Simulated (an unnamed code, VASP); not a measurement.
**Ti3Sn: VASP beside the unnamed code**

The input INCAR:

```
SYSTEM = Ti3Sn
PREC = Accurate
ENCUT = 520
EDIFF = 1E-6
ISMEAR = -1
SIGMA = 0.05
LREAL = .False.
LASPH = .True.
NELM = 80
ALGO = Normal
ISIF = 2
LWAVE = .False.
LCHARG = .False.
GGA = CA
NBANDS = 33
```

KPOINTS

```
Automatic mesh
0
Gamma
  4 4 4
  0 0 0
```

Contents of POSCAR:

```
Ti3Sn
1.0
    4.1569290000      0.0000000000      0.0000000000
    0.0000000000      4.1569290000      0.0000000000
    0.0000000000      0.0000000000      4.1569290000
Ti Sn
3 1
Direct
    0.4958438576      0.5005440239      0.0124617701
    0.4968994423     -0.0098331326      0.5147713492
    0.0025555202      0.5030108300      0.5134484693
   -0.0039491159     -0.0045080525      0.0161037094
```

Input for the unnamed code:

```yaml
crystal:
  lattice:
    - [4.156929, 0.0, 0.0]
    - [0.0, 4.156929, 0.0]
    - [0.0, 0.0, 4.156929]
  atoms:
    - { symbol: Ti, position: [0.49584385763198036, 0.5005440239188524, 0.012461770054359406] }
    - { symbol: Ti, position: [0.4968994423343781, -0.009833132599098326, 0.5147713492336519] }
    - { symbol: Ti, position: [0.0025555201755785113, 0.5030108300009111, 0.5134484692790332] }
    - { symbol: Sn, position: [-0.003949115932192946, -0.0045080525196102865, 0.016103709399658103] }
kpoints:
  mp_grid:
    grid: [4, 4, 4]
hamiltonian:
  xc: lda
scf:
  mixing:
    algorithm: broyden
    preconditioner: kerker_dos
  occupations:
    method: fermi_dirac
    width: 0.05
output:
  forces: true
```

Alike in both runs: task single point; functional LDA; k mesh 4 × 4 × 4; occupations fermi-dirac, width 0.05 eV; no spin polarisation.

|  | VASP | unnamed code |
| --- | --- | --- |
| version | VASP 6.6.1 | unnamed code |
| potentials or method | VASP PAW LDA potentials, release 64 (Ti_sv, Sn_d) | plane waves, PAW |
| plane-wave cutoff (eV) | 520 | 420 |
| valence electrons in the cell | 50 | 50 |

```csv
,VASP,unnamed code,unnamed code less VASP
rms of the force components (eV/Å),0.097,0.096,-0.0004
```

LDA's correlation is that of Perdew and Zunger in VASP and of Perdew and Wang (1992) in the unnamed code. Atom by atom the forces differ by 0.000 eV/Å (rms over components).

The k mesh is coarse, so the values compare programs but aren't converged.
